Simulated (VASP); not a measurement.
Input of a VASP 6.6.1 run:

Contents of INCAR:

```
PREC = Accurate ; ENCUT = 520
EDIFF = 1E-7 ; ISMEAR = -1
SIGMA = 0.05 ; LREAL = F
LASPH = T ; NELM = 150
ALGO = Normal ; ISIF = 2
LWAVE = F ; LCHARG = F
LNONCOLLINEAR = T ; MAGMOM = 0 0 0
LORBIT = 11 ; LSORBIT = T
GGA_COMPAT = F ; LORBMOM = T
GGA = PE ; NBANDS = 26
```

Contents of KPOINTS:

```
regular mesh
0
Gamma
  13 13 13
```

POSCAR

```
Bi
1.0
    3.3103120347      0.0000000000      0.0000000000
    0.0000000000      3.3103120347      0.0000000000
    0.0000000000      0.0000000000      3.3103120347
Bi
1
Direct
    0.0000000000      0.0000000000      0.0000000000
```

Potentials or basis: VASP PAW PBE potentials, release 64 (Bi_d).

Command:

```sh
$ cat potpaw_PBE.64/Bi_d/POTCAR > POTCAR
$ mpirun -np 1 vasp_ncl > vasp.out
```

Estimate the pressure.

-0.3 GPa.

What does it give for the net moment?

0.00 μB per cell.

Moments on the atoms (μB; x, y, z):
```
Bi  0.00 0.00 0.00
```

The PBE single point with spin-orbit coupling behind this took 2 min of wall time on one MPI rank of Intel Xeon Platinum 8259CL (Skylake/Cascade Lake). The host was shared with other jobs, which can slow a run.
